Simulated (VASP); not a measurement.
# SiO2: electric field gradients with r2SCAN

Crystal: SiO2.

```
Si O
1.0
    -4.45849    4.45849    4.45849
     4.45849   -4.45849    4.45849
     4.45849    4.45849   -4.45849
Si O
6 12
Direct
  0.50000 0.75000 0.25000
  0.75000 0.50000 0.25000
  0.25000 0.75000 0.50000
  0.25000 0.50000 0.75000
  0.50000 0.25000 0.75000
  0.75000 0.25000 0.50000
  0.66265 0.36836 0.00000
  0.29429 0.63164 0.63164
  0.66265 0.00000 0.36836
  0.36836 0.66265 0.00000
  0.00000 0.66265 0.36836
  0.63164 0.29429 0.63164
  0.63164 0.63164 0.29429
  0.00000 0.36836 0.66265
  0.36836 0.00000 0.66265
  0.33735 0.33735 0.70571
  0.70571 0.33735 0.33735
  0.33735 0.70571 0.33735
```

```
Program                : VASP 6.6.1
Task                   : electric field gradients
Functional             : r2SCAN
Potentials or basis    : VASP PAW PBE potentials, release 64 (Si, O)
Cutoff                 : 520 eV
k mesh                 : 4 × 4 × 4
Occupations            : fermi-dirac, width 0.01 eV
Spin                   : no spin polarisation
Dipole correction      : no
Further INCAR settings : LREAL = Auto; ALGO = Normal; EDIFF = 1e-08; NBANDS = 63
```

The pressure is 0.0 GPa and the largest force is 0.024 eV/Å. The band gap on the k mesh is 6.31 eV. The largest electric field gradient by atom is Si -7.5; O +91.6 V/Å².

Forces on the atoms (eV/Å):
```
Si   0.000  0.000  0.000
Si   0.000  0.000  0.000
Si   0.000  0.000  0.000
Si   0.000  0.000  0.000
Si   0.000  0.000  0.000
Si   0.000  0.000  0.000
O   -0.007  0.007  0.022
O   -0.022  0.007  0.007
O   -0.007  0.022  0.007
O    0.007 -0.007  0.022
O    0.022 -0.007  0.007
O    0.007 -0.022  0.007
O    0.007  0.007 -0.022
O    0.022  0.007 -0.007
O    0.007  0.022 -0.007
O   -0.007 -0.007 -0.022
O   -0.022 -0.007 -0.007
O   -0.007 -0.022 -0.007
```

Levels at points of the mesh, in eV from the valence-band top:
| k point | band 45 | band 46 | band 47 | band 48 | band 49 | band 50 | band 51 | band 52 |
| --- | --- | --- | --- | --- | --- | --- | --- | --- |
| (0.00, 0.00, 0.00) | -0.40 | -0.40 | -0.40 | 0.00 | 6.31 | 9.52 | 9.52 | 9.52 |
| (0.50, 0.00, 0.00) | -0.44 | -0.36 | -0.36 | -0.09 | 7.53 | 7.65 | 9.24 | 9.35 |
| (0.50, 0.50, 0.50) | -0.70 | -0.08 | -0.08 | -0.08 | 8.24 | 8.41 | 8.41 | 8.85 |

Electric field gradients, principal values (V/Å²):
```tsv
atom	least	middle	greatest (by size)
1 Si	3.750	3.750	-7.499
2 Si	3.750	3.750	-7.499
3 Si	3.750	3.750	-7.499
4 Si	3.750	3.750	-7.499
5 Si	3.750	3.750	-7.499
6 Si	3.750	3.750	-7.499
7 O	-42.081	-49.561	91.641
8 O	-42.080	-49.560	91.640
9 O	-42.081	-49.561	91.641
10 O	-42.081	-49.561	91.641
11 O	-42.081	-49.561	91.641
12 O	-42.080	-49.560	91.640
13 O	-42.080	-49.560	91.640
14 O	-42.081	-49.561	91.641
15 O	-42.081	-49.561	91.641
16 O	-42.083	-49.559	91.642
17 O	-42.083	-49.559	91.642
18 O	-42.083	-49.559	91.642
```

It took 9.4 min on 1 thread of Intel(R) Xeon(R) 6975P-C (Granite Rapids), on a shared host, peak memory 0.58 GiB.

Caveat: without QUAD_EFG the Cq values of the log hold for a quadrupole moment of 1 mb, not for the nuclei; the PAW data sets were made with another functional, which shifts forces and pressure a little. A k mesh can miss the band edges.
